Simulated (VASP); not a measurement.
# Ba7Zn4N8 (a cell with a defect) in VASP: notebook

The runs below take Ba7Zn4N8 (a cell with a defect) through single point, with LDA.

Program: VASP 6.6.1. These are calculated values, not measurements. Logs are shortened: lines on timing, memory, paths and dates and some standing lists are left out, and cuts for length are marked.

## 1. The cell of the first run

The cell holds a defect, 19 atoms: a = 8.248 Å, b = 8.248 Å, c = 7.109 Å, α = 73.14°, β = 73.14°, γ = 90.00°.

## 2. Single point, LDA

Contents of INCAR:

```
SYSTEM = Ba7Zn4N8
ALGO = Normal
EDIFF = 1E-6
ENCUT = 520
ISIF = 2
ISMEAR = 0
LASPH = .TRUE.
LCHARG = .FALSE.
LREAL = Auto
LWAVE = .FALSE.
NBANDS = 94
NELM = 60
PREC = Accurate
SIGMA = 0.1
```

Contents of KPOINTS:

```
k-points
0
G
  2 2 2
  0 0 0
```

Contents of POSCAR:

```
Ba7Zn4N8
1.0
    0.0000000000      8.2478060000     -0.0000003200
    8.2478060000      0.0000000000     -0.0000003200
    2.0619512500      2.0619512500     -6.4833271600
Ba Zn N
7 4 8
Direct
    0.1724094053      0.1743465265      0.3120140075
    0.3451920534      0.3732129599      0.6372638104
    0.3401200465      0.8224295237      0.6630243272
    0.6697891567      0.1585587761      0.3194430396
    0.8132330173      0.3095653753      0.6915613743
    0.9908261033      0.6689190410      0.3601125489
    0.8070511935      0.8225071827      0.7509461359
    0.0144101261      0.0264420532     -0.0110370819
   -0.0101740379      0.4791169323     -0.0015148318
    0.4864870030      0.0037011567      0.0064917044
    0.5093093348      0.4858864996     -0.0031584583
    0.0719269123      0.0690825195      0.7170241205
    0.4331360020      0.3876884005      0.2668570773
    0.0493995898      0.5623769804      0.7226847710
    0.4209582585      0.9640274093      0.2781079085
    0.5702781874      0.0573592366      0.7295924889
    0.9255686217      0.3987589464      0.2752846698
    0.5921755064      0.5727469456      0.7226316846
    0.9391848451      0.9750341364      0.2637936271
```

Potentials or basis: VASP PAW LDA potentials, release 64 (Ba_sv, Zn, N).

The run is started by

```sh
> cat potpaw_LDA.64/Ba_sv/POTCAR potpaw_LDA.64/Zn/POTCAR potpaw_LDA.64/N/POTCAR > POTCAR
> mpirun -np 1 vasp_std > vasp.out
```

OUTCAR:

```text
SYSTEM = Ba7Zn4N8
   EDIFF = 1E-6
   ENCUT = 520
   ISIF = 2
   ISMEAR = 0
   LASPH = .TRUE.
   LREAL = Auto
   NELM = 60
   PREC = Accurate

 ion  position               nearest neighbor table
   1  0.172  0.174  0.312-  12 2.63  13 2.66  15 2.69  19 2.69  17 2.77   8 3.44  10 3.45   9 3.50
                            11 3.52   2 3.77   3 3.79   5 3.80   7 4.07   4 4.12   4 4.13   6 4.31
   2  0.345  0.373  0.637-  13 2.49  14 2.91  18 2.92  12 3.18  16 3.22  11 3.55   9 3.59   8 3.71
                             3 3.76   1 3.77   4 3.77  10 3.83   5 4.01   5 4.31   6 4.35   1 4.38
   3  0.340  0.822  0.663-  15 2.53  16 2.94  18 2.96  12 3.02  14 3.07   4 3.64  11 3.66  10 3.67
                             8 3.75   9 3.76   2 3.76   1 3.79   7 4.08   7 4.26   6 4.44   2 4.49
   4  0.670  0.159  0.319-  16 2.66  19 2.69  15 2.74  13 2.74  17 2.78   9 3.49   8 3.52  10 3.53
                            11 3.53   3 3.64   5 3.70   2 3.77   7 3.93   5 4.07   1 4.12   1 4.13
   5  0.813  0.310  0.692-  17 2.70  16 2.79  18 2.85  12 2.92  14 2.95   6 3.23  11 3.43   8 3.44
                            10 3.44   9 3.53   4 3.70   1 3.80   7 3.91   2 4.01   4 4.07   2 4.31
   6  0.991  0.669  0.360-  19 2.49  17 2.57  14 2.66   5 3.23   8 3.30   7 3.35   9 3.38   1 4.31
                             2 4.35   1 4.42   3 4.44   3 4.75
   7  0.807  0.823  0.751-  16 2.76  18 2.81  12 2.89  14 2.94  19 3.17   6 3.35  10 3.36  11 3.39
                             8 3.46   9 3.47   5 3.91   4 3.93   1 4.07   3 4.08   3 4.26   5 4.37
   8  0.014  0.026  0.989-  12 1.78  19 1.79   6 3.30   1 3.44   5 3.44   7 3.46   4 3.52   2 3.71
                             3 3.75
   9  0.990  0.479  0.998-  14 1.79  17 1.80   6 3.38   7 3.47   4 3.49   1 3.50   5 3.53   2 3.59
                             3 3.76
  10  0.486  0.004  0.006-  15 1.78  16 1.80   7 3.36   5 3.44   1 3.45   4 3.53   3 3.67   2 3.83

  11  0.509  0.486  0.997-  13 1.77  18 1.79   7 3.39   5 3.43   1 3.52   4 3.53   2 3.55   3 3.66

  12  0.072  0.069  0.717-   8 1.78   1 2.63   7 2.89   5 2.92   3 3.02   2 3.18
  13  0.433  0.388  0.267-  11 1.77   2 2.49   1 2.66   4 2.74
  14  0.049  0.562  0.723-   9 1.79   6 2.66   2 2.91   7 2.94   5 2.95   3 3.07
  15  0.421  0.964  0.278-  10 1.78   3 2.53   1 2.69   4 2.74
  16  0.570  0.057  0.730-  10 1.80   4 2.66   7 2.76   5 2.79   3 2.94   2 3.22
  17  0.926  0.399  0.275-   9 1.80   6 2.57   5 2.70   1 2.77   4 2.78
  18  0.592  0.573  0.723-  11 1.79   7 2.81   5 2.85   2 2.92   3 2.96
  19  0.939  0.975  0.264-   8 1.79   6 2.49   4 2.69   1 2.69   7 3.17

  LATTYP: Found a base centered monoclinic cell.
 ALAT       =    11.6641591050
 B/A-ratio  =     1.0000000000
 C/A-ratio  =     0.6094674378
 COS(beta)  =    -0.4101941871

  Lattice vectors:

 A1 = (   0.0000000000,  -8.2478060000,   0.0000003200)
 A2 = (  -8.2478060000,   0.0000000000,   0.0000003200)
 A3 = (   2.0619512500,   2.0619512500,  -6.4833271600)

Analysis of symmetry for initial positions (statically):
=====================================================================
 Subroutine PRICEL returns:
 Original cell was already a primitive cell.

 Routine SETGRP: Setting up the symmetry group for a
 base centered monoclinic supercell.

 Subroutine GETGRP returns: Found  1 space group operations
 (whereof  1 operations were pure point group operations)
 out of a pool of  4 trial point group operations.

The static configuration has the point symmetry C_1 .

Analysis of symmetry for dynamics (positions and initial velocities):
=====================================================================
 Subroutine PRICEL returns:
 Original cell was already a primitive cell.

 Routine SETGRP: Setting up the symmetry group for a
 base centered monoclinic supercell.

 Subroutine GETGRP returns: Found  1 space group operations
 (whereof  1 operations were pure point group operations)
 out of a pool of  4 trial point group operations.

The dynamic configuration has the point symmetry C_1 .

 Subroutine INISYM returns: Found  1 space group operations
 (whereof  1 operations are pure point group operations),
 and found     1 'primitive' translations

----------------------------------------------------------------------------------------

                                     Primitive cell

  volume of cell :     441.0368

  direct lattice vectors                    reciprocal lattice vectors
     0.000000000  8.247806000 -0.000000320     0.000000001  0.121244366  0.038560444
     8.247806000  0.000000000 -0.000000320     0.121244366  0.000000001  0.038560444
[... 57 lines left out ...]

  Cartesian coordinates                     Fractional coordinates (reciprocal lattice)
     0.000000001  0.060622183  0.019280222     0.500000000  0.000000000  0.000000000
     0.060622183  0.000000001  0.019280222     0.000000000  0.500000000  0.000000000
    -0.000000003 -0.000000003 -0.077120898     0.000000000  0.000000000  0.500000000

  Length of vectors
     0.063614276  0.063614276  0.077120898

  Shift w.r.t. Gamma in fractional coordinates (k-lattice)
     0.000000000  0.000000000  0.000000000

 Subroutine IBZKPT returns following result:
 ===========================================

 Found      8 irreducible k-points:

 Following reciprocal coordinates:
            Coordinates               Weight
  0.000000  0.000000  0.000000      1.000000
  0.500000  0.000000 -0.000000      1.000000
  0.000000  0.500000 -0.000000      1.000000
  0.500000  0.500000 -0.000000      1.000000
  0.000000  0.000000  0.500000      1.000000
  0.500000  0.000000  0.500000      1.000000
  0.000000  0.500000  0.500000      1.000000
  0.500000  0.500000  0.500000      1.000000
   k-points           NKPTS =      8   k-points in BZ     NKDIM =      8   number of bands    NBANDS=     94
   number of dos      NEDOS =    301   number of ions     NIONS =     19
   total plane-waves  NPLWV = 221184
   dimension x,y,z NGX =    64 NGY =   64 NGZ =   54
   dimension x,y,z NGXF=   128 NGYF=  128 NGZF=  108
   ions per type =               7   4   8
   NGX,Y,Z   is equivalent  to a cutoff of  12.90, 12.90, 12.63 a.u.
   NGXF,Y,Z  is equivalent  to a cutoff of  25.80, 25.80, 25.26 a.u.
 SYSTEM =  Ba7Zn4N8
   PREC   = accura    normal or accurate (medium, high low for compatibility)
   ISTART =      0    job   : 0-new  1-cont  2-samecut
   ICHARG =      2    charge: 1-file 2-atom 10-const
   ISPIN  =      1    spin polarized calculation?
   LNONCOLLINEAR =      F non collinear calculations
   LSORBIT =      F    spin-orbit coupling
   LASPH  =      T    aspherical Exc in radial PAW
   ENCUT  =  520.0 eV  38.22 Ry    6.18 a.u.  15.34 15.34 13.22*2*pi/ulx,y,z
   NELM   =     60;   NELMIN=  2; NELMDL= -5     # of ELM steps
   EDIFF  = 0.1E-05   stopping-criterion for ELM
   LREAL  =      T    real-space projection
   EDIFFG = 0.1E-04   stopping-criterion for IOM
   NSW    =      0    number of steps for IOM
   IBRION =     -1    ionic relax: 0-MD 1-quasi-New 2-CG
   NFREE  =      0    steps in history (QN), initial steepest desc. (CG)
   ISIF   =      2    stress and relaxation
   ISYM   =      2    0-nonsym 1-usesym 2-fastsym
   POTIM  = 0.5000    time-step for ionic-motion
   TEBEG  =    0.0;   TEEND  =   0.0 temperature during run
   PSTRESS=    0.0 pullay stress
   NELECT =     158.0000    total number of electrons
   NUPDOWN=      -1.0000    fix difference up-down
   EMIN   =  10.00;   EMAX   =-10.00  energy-range for DOS
   EFERMI =   0.00;   METHOD = LEGACY
   ISMEAR =     0;   SIGMA  =   0.10  broadening in eV -4-tet -1-fermi 0-gaus
   EFERMI_NEDOS =   21; number of points for ismear=-14 and -15
   IALGO  =     38    algorithm
   IMIX   =      4    mixing-type and parameters
     AMIX     =   0.40;   BMIX     =  1.00
     AMIX_MAG =   1.60;   BMIX_MAG =  1.00
  volume/ion in A,a.u.               =      23.21       156.65
  Fermi-wavevector in a.u.,A,eV,Ry     =   1.162703  2.197191 18.393432  1.351879
  Thomas-Fermi vector in A             =   2.299261
   LORBIT       =      0    0 simple, 1 ext, 2 COOP (PROOUT), +10 PAW based schemes
   GGA     = CA    functional components
   LHFCALC =     F    Hartree Fock is set to
   AEXX    =    0.0000 exact exchange contribution
   IVDW    =     0    specifies the selected vdW correction
   LEPSILON=     F    determine dielectric tensor
   LRPA    =     F    only Hartree local field effects (RPA)
 non-spin polarized calculation
 Gauss-broadening in eV      SIGMA  =   0.10
  energy-cutoff  :      520.00
  volume of cell :      441.04
 maximum number of plane-waves:     11927
 NGX is ok and might be reduce to    64
   NGX = 31   NGY = 31   NGZ = 27

 number of electron     157.9999998 magnetization

 Free energy of the ion-electron system (eV)
  ---------------------------------------------------
  ext. energy  EPLUGINS =         0.00000000
  ---------------------------------------------------
  free energy    TOTEN  =      -100.41635264 eV

  energy without entropy =     -100.34543912  energy(sigma->0) =     -100.38089588

 E-fermi :   1.4724     XC(G=0):  -9.4162

 val. band max:        1.4667211005   @ k =   0.5000   0.0000  -0.0000
 cond. band min:       1.4953123459   @ k =   0.0000   0.5000  -0.0000
 fundamental gap:      0.0285912454
 Fermi energy:         1.4724440936

 k-point     1 :       0.0000    0.0000    0.0000
  band No.  band energies     occupation
      1     -25.5937      2.00000
      2     -25.4285      2.00000
      3     -25.2533      2.00000
      4     -25.2299      2.00000
      5     -25.1550      2.00000
      6     -24.6533      2.00000
[... 741 lines left out ...]
     90       5.0407      0.00000
     91       5.1707      0.00000
 [bands above 91 left out]

------------------------ aborting loop because EDIFF is reached ----------------------------------------

  FORCE on cell =-STRESS in cart. coord.  units (eV):
  Direction    XX          YY          ZZ          XY          YZ          ZX
  --------------------------------------------------------------------------------------
  -------------------------------------------------------------------------------------
  Total        2.1200899     -4.8023411     -0.6166335     -0.3248527     -0.4929151     -0.2071982
  in kB        7.7017614    -17.4457154     -2.2400769     -1.1801093     -1.7906385     -0.7526999
  external PRESSURE =      -3.9946769 kB  Pullay stress =       0.0000000 kB

 VOLUME and BASIS-vectors are now :
 -----------------------------------------------------------------------------
  energy-cutoff  :      520.00
  volume of cell :      441.04
      direct lattice vectors                 reciprocal lattice vectors
     0.000000000  8.247806000 -0.000000320     0.000000001  0.121244366  0.038560444
     8.247806000  0.000000000 -0.000000320     0.121244366  0.000000001  0.038560444
     2.061951250  2.061951250 -6.483327160    -0.000000006 -0.000000006 -0.154241796

 POSITION                                       TOTAL-FORCE (eV/Angst)
 -----------------------------------------------------------------------------------
      2.08133      2.06536     -2.02289         0.013190     -0.058943      0.069689
      4.39220      4.16108     -4.13159         0.009030      0.019866     -0.293157
      8.15036      4.17237     -4.29860        -0.076781     -0.024786     -0.196389
      1.96644      6.18297     -2.07105         0.006476     -0.036041      0.114405
      3.97920      8.13335     -4.48362         0.022475     -0.079385     -0.114073
      6.25965      8.91468     -2.33473        -0.054278      0.608354      0.179509
[... 11 lines left out ...]
      6.21394      6.37418     -4.68506         0.005680     -0.018000      0.097580
      8.58582      8.29014     -1.71026         0.105042     -0.091506     -0.089517
 -----------------------------------------------------------------------------------
    total drift:                                0.000984      0.000052      0.001145

  FREE ENERGIE OF THE ION-ELECTRON SYSTEM (eV)
  ---------------------------------------------------
  free  energy   TOTEN  =      -100.4163526424 eV

  energy  without entropy=     -100.3454391190  energy(sigma->0) =     -100.38089588
```

Run time: 13 min. Hardware: 1 thread of Intel Xeon Platinum 8259CL at 2.50GHz (Skylake/Cascade Lake), shared host; peak memory 0.51 GiB.

What came out:

```
Free energy            : -100.4164 eV
Pressure               : -0.4 GPa
Largest force          : 0.637 eV/Å
Band gap on the k mesh : zero (bands 79 and 80 overlap by 0.25 eV)
```

Forces on the atoms (eV/Å):
```
Ba   0.013 -0.059  0.070
Ba   0.009  0.020 -0.293
Ba  -0.077 -0.025 -0.196
Ba   0.006 -0.036  0.114
Ba   0.022 -0.079 -0.114
Ba  -0.054  0.608  0.180
Ba  -0.001 -0.036 -0.038
Zn   0.008 -0.040  0.000
Zn   0.003 -0.009  0.023
Zn  -0.021 -0.072  0.030
Zn   0.024 -0.024 -0.059
N    0.010 -0.016  0.048
N    0.055 -0.037  0.029
N    0.013  0.134  0.069
N   -0.085 -0.075  0.033
N    0.035 -0.069  0.063
N   -0.071 -0.073  0.036
N    0.006 -0.018  0.098
N    0.105 -0.092 -0.090
```

Stress tensor (GPa, compression positive):
```
 0.77 -0.12 -0.08
-0.12 -1.74 -0.18
-0.08 -0.18 -0.22
```

Caveat: the k points lie up to 0.48 Å⁻¹ apart; spin-orbit coupling is left out, which moves the levels of the heavy elements.

## 3. Single point, LDA

Contents of INCAR:

```
PREC     = Accurate       # precision mode
ENCUT    = 520            # plane-wave cutoff, eV
EDIFF    = 1E-7           # SCF threshold, eV
ISMEAR   = 0              # smearing method
SIGMA    = 0.1            # smearing width, eV
LREAL    = Auto         
LASPH    = True           # aspherical terms in the spheres
NELM     = 80             # most SCF steps
ALGO     = Normal         # electronic algorithm
ISIF     = 2              # what is computed and relaxed
LWAVE    = False          # write WAVECAR
LCHARG   = False          # write CHGCAR
GGA      = CA             # functional
NBANDS   = 94             # bands
```

Contents of KPOINTS:

```
regular mesh
0
Gamma
  2 2 2
```

Contents of POSCAR:

```
Ba7Zn4N8
1.0
    0.0000000000      8.2478060000     -0.0000003200
    8.2478060000      0.0000000000     -0.0000003200
    2.0619512500      2.0619512500     -6.4833271600
Ba Zn N
7 4 8
Direct
    0.1696669405      0.1719936198      0.3190870736
    0.3424995525      0.3566121540      0.6597106194
    0.3436771455      0.8201504040      0.6622773341
    0.6714552327      0.1602041193      0.3140590755
    0.8135607946      0.3293302005      0.6755375020
    1.0941331896      0.6759554342      0.3229609399
    0.8122579955      0.8226528811      0.7224732550
    0.0072205285      0.0190743475     -0.0010638069
   -0.0050088856      0.4853948654     -0.0044713390
    0.4879004409      0.0032474313      0.0014703628
    0.5000236786      0.4864398236      0.0140603246
    0.0675172695      0.0708809519      0.7250630486
    0.4220482951      0.3880307636      0.2844090226
    0.0591949564      0.5663100607      0.7178334033
    0.4104592189      0.9544343076      0.2752164929
    0.5711754295      0.0634582257      0.7237056963
    0.9364111726      0.4071827935      0.2719255911
    0.5761083808      0.5701820774      0.7411590553
    0.9436411857      0.9604685698      0.2762051562
```

Potentials or basis: VASP PAW LDA potentials, release 64 (Ba_sv, Zn, N).

The run is started by

```sh
> cat potpaw_LDA.64/Ba_sv/POTCAR potpaw_LDA.64/Zn/POTCAR potpaw_LDA.64/N/POTCAR > POTCAR
> mpirun -np 1 vasp_std > vasp.out
```

Wall time 17 min (1 thread of Intel Xeon Platinum 8259CL at 2.50GHz (Skylake/Cascade Lake), shared host); peak memory 0.51 GiB.

The run converged. Its results:

- Free energy: -101.2726 eV
- Pressure: -1.4 GPa
- Largest force: 0.862 eV/Å
- Band gap on the k mesh: zero (bands 79 and 80 overlap by 0.21 eV)

Forces in eV/Å, atoms in the order of the input:
```
Ba   0.004 -0.076  0.054
Ba  -0.058 -0.021 -0.360
Ba  -0.045 -0.025 -0.185
Ba   0.003 -0.038  0.160
Ba   0.125 -0.051 -0.049
Ba  -0.052  0.774  0.375
Ba  -0.040 -0.016  0.079
Zn  -0.035 -0.069 -0.048
Zn   0.044 -0.006  0.024
Zn  -0.037 -0.055  0.047
Zn   0.069 -0.073 -0.121
N    0.030 -0.031  0.011
N    0.089 -0.045 -0.028
N    0.023  0.072  0.040
N   -0.134 -0.093  0.044
N    0.045 -0.058  0.070
N    0.049 -0.009  0.011
N    0.002 -0.129  0.046
N   -0.082 -0.053 -0.169
```

Stress tensor (GPa, compression positive):
```
-1.35 -0.16 -0.05
-0.16 -2.06  0.12
-0.05  0.12 -0.77
```

Levels at points of the mesh, in eV from the Fermi level:
| k point | band 76 | band 77 | band 78 | band 79 | band 80 | band 81 | band 82 | band 83 |
| --- | --- | --- | --- | --- | --- | --- | --- | --- |
| (0.00, 0.00, 0.00) | -0.71 | -0.19 | 0.05 | 0.15 | 0.18 | 1.26 | 1.36 | 1.58 |
| (0.50, 0.00, 0.00) | -0.56 | -0.51 | -0.41 | -0.23 | 0.02 | 1.53 | 1.63 | 1.88 |
| (0.00, 0.50, 0.00) | -0.56 | -0.46 | -0.34 | -0.25 | 0.04 | 1.40 | 1.62 | 1.67 |
| (0.50, 0.50, 0.00) | -0.76 | -0.26 | -0.10 | -0.02 | 0.07 | 1.48 | 1.81 | 2.06 |
| (0.00, 0.00, 0.50) | -0.58 | -0.24 | -0.08 | -0.01 | 0.12 | 1.29 | 1.60 | 1.92 |
| (0.50, 0.00, 0.50) | -0.58 | -0.53 | -0.49 | -0.34 | -0.04 | 1.55 | 1.77 | 2.24 |
| (0.00, 0.50, 0.50) | -0.64 | -0.45 | -0.37 | -0.32 | -0.05 | 1.61 | 1.69 | 2.25 |
| (0.50, 0.50, 0.50) | -0.81 | -0.34 | -0.23 | -0.12 | 0.01 | 1.61 | 1.94 | 2.14 |

Caveat: the k points lie up to 0.48 Å⁻¹ apart; spin-orbit coupling is left out, which moves the levels of the heavy elements.

The gap in the log of VASP goes by the Fermi energy; the results here count the filled bands.